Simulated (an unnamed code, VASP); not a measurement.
## One calculation of W2C, two programs

Contents of INCAR:

```
SYSTEM = W2C
ALGO = Normal
EDIFF = 1E-6
ENCUT = 600
GGA = PE
GGA_COMPAT = .False.
ISIF = 2
ISMEAR = -1
LASPH = .True.
LCHARG = .False.
LREAL = .False.
LWAVE = .False.
NBANDS = 23
NELM = 120
PREC = Accurate
SIGMA = 0.05
```

File KPOINTS:

```
k-points
0
Gamma
  10 10 6
  0 0 0
```

The input POSCAR:

```
W2C
1.0
    3.0903776626      0.0000000000      0.0000000000
   -1.5451888313      2.6763455631      0.0000000000
    0.0000000000      0.0000000000      4.7094118698
W C
2 1
Direct
    0.6666666667      0.3333333333      0.2536690000
    0.3333333333      0.6666666667      0.7463310000
    0.0000000000      0.0000000000      0.0000000000
```

Contents of input.yaml:

```yaml
crystal:
  lattice:
    - [3.0903776626, 0.0, 0.0]
    - [-1.5451888313, 2.6763455631, 0.0]
    - [0.0, 0.0, 4.7094118698]
  atoms:
    - { symbol: W, position: [0.6666666667, 0.3333333333, 0.253669] }
    - { symbol: W, position: [0.3333333333, 0.6666666667, 0.746331] }
    - { symbol: C, position: [0.0, 0.0, 0.0] }
kpoints:
  mp_grid: { grid: [10, 10, 6] }
scf:
  occupations: { method: fermi_dirac, width: 0.05 }
hamiltonian:
  xc: pbe
  pseudopotentials: { kind: all_electron, lapw: { basis_error: 0.001 } }
output:
  forces: true
  stress: true
  eigenvalues: true
```

Change from the starting cell: volume scaled by 1.02.

Alike in both runs: task single point; functional PBE; k mesh 10 × 10 × 6; occupations fermi-dirac, width 0.05 eV; no spin polarisation.

```csv
,VASP,unnamed code
version,VASP 6.6.1,unnamed code
potentials or method,"VASP PAW PBE potentials, release 64 (W_sv, C), cutoff 600 eV","all-electron LAPW, scalar-relativistic"
```

```tsv
	VASP	unnamed code	unnamed code less VASP
gap on the k mesh at the Fermi level (eV)	none	none	-
pressure (GPa)	-7.3	-7.9	-0.58
traceless stress, the component that is largest in VASP (GPa)	0.46	0.49	+0.022
rms of the force components (eV/Å)	0.054	0.074	+0.0193
```

Atom by atom the forces differ by 0.019 eV/Å (rms over components). A gap of «none» marks a metal or a gap that the smearing closes. The unnamed code ran all-electron here, and VASP with PAW potentials.

Spin-orbit coupling is off throughout.

Time and hardware:

- unnamed code: 52 s of wall time on 2 threads of an AMD EPYC 7R43 (Zen 3), started by `dft run input.yaml --threads 2 --pin off --max-ram 5120MiB --backend cpu --events-out ev --progress --plain --runs-dir out`.

Each run was timed once on a shared host, so it is rough. A run may also have computed things that aren't shown. The unnamed code was a development build. These times show the scale of the cost.
